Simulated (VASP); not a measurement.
A run of VASP 6.6.1:

INCAR

```
PREC = Accurate
ENCUT = 600
EDIFF = 1E-6
ISMEAR = -1
SIGMA = 0.05
LREAL = False
LASPH = True
NELM = 200
ALGO = Normal
ISIF = 2
LWAVE = False
LCHARG = True
ISPIN = 2
MAGMOM = 0.5 0
LORBIT = 11
NUPDOWN = 0.5
LMAXMIX = 6
GGA = PE
LELF = True
LVHAR = True
NBANDS = 19
GGA_COMPAT = False
```

File KPOINTS:

```
regular mesh
0
Gamma
  7 7 7
```

Contents of POSCAR:

```
CeC
1.0
    0.0000000000      2.5960690000      2.5960690000
    2.5960690000      0.0000000000      2.5960690000
    2.5960690000      2.5960690000      0.0000000000
Ce C
1 1
Direct
    0.0000000000      0.0000000000      0.0000000000
    0.5000000000      0.5000000000      0.5000000000
```

Potentials or basis: VASP PAW PBE potentials, release 64 (Ce, C).

The run is started by

```sh
$ cat potpaw_PBE.64/Ce/POTCAR potpaw_PBE.64/C/POTCAR > POTCAR
$ mpirun -np 1 vasp_std > vasp.out
```

Hardware: 1 thread of Intel(R) Xeon(R) Processor (Emerald Rapids), with other jobs on the host.

Task: Estimate the wall time of this run.

Result: Run time: 66 s on 1 thread of Intel(R) Xeon(R) Processor (Emerald Rapids), with other jobs on the host, peak memory 0.21 GiB. Counts: scf iterations 21, k points 20.
